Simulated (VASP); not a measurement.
Here is a VASP 6.6.1 calculation.

Contents of INCAR:

```
SYSTEM = B3O
  ALGO = Normal
  EDIFF = 1E-7
  EDIFFG = -0.04
  ENCUT = 600
  GGA = PE
  GGA_COMPAT = .False.
  IBRION = 2
  ISIF = 3
  ISMEAR = 0
  LASPH = .True.
  LCHARG = .False.
  LREAL = .False.
  LWAVE = .False.
  NELM = 120
  NELMIN = 4
  NSW = 90
  PREC = Accurate
  SIGMA = 0.1
```

File KPOINTS:

```
k-points
0
Gamma
  6 6 4
  0 0 0
```

POSCAR

```
B3O
1.0
    4.1694827182      0.0000000000      0.0000000000
   -2.0847413592      3.6108779546      0.0000000000
    0.0000000000      0.0000000000      3.7666994433
B O
6 2
Direct
    0.3115000000      0.3115000000      0.2500000000
    0.0000000000      0.3115000000      0.7500000000
    0.6885000000      0.0000000000      0.2500000000
    0.6885000000      0.6885000000      0.7500000000
    0.0000000000      0.6885000000      0.2500000000
    0.3115000000      0.0000000000      0.7500000000
    0.0000000000      0.0000000000      0.0000000000
    0.0000000000      0.0000000000      0.5000000000
```

Potentials or basis: VASP PAW PBE potentials, release 64 (B, O).

Command:

```console
$ cat potpaw_PBE.64/B/POTCAR potpaw_PBE.64/O/POTCAR > POTCAR
$ mpirun -np 1 vasp_std > vasp.out
```

(1) What does it give for the relaxed volume?

(2) What does it give for the relaxed cell?

(3) Predict the space group after relaxing (to 0.1 Å).

(4) Estimate the band gap on the k mesh.

Answers

(1) 6.83 Å³/atom.

(2) a = 3.097 Å, b = 3.097 Å, c = 6.581 Å, α = 90.00°, β = 90.00°, γ = 120.00°.

(3) P6_3/mcm (No. 193).

(4) zero (bands 15 and 16 overlap by 5.19 eV).

Caveat: the k points lie up to 0.39 Å⁻¹ apart in the final cell, too coarse for converged energies and pressures of a metal; a cell axis changed by over 15 % at a fixed basis, so the end point is rough.

Timing: the PBE cell relaxation behind this (8 atoms in its input) took 6.9 min (wall time) on one MPI rank of Intel Xeon 8481C. The host was shared, so the time is rough.
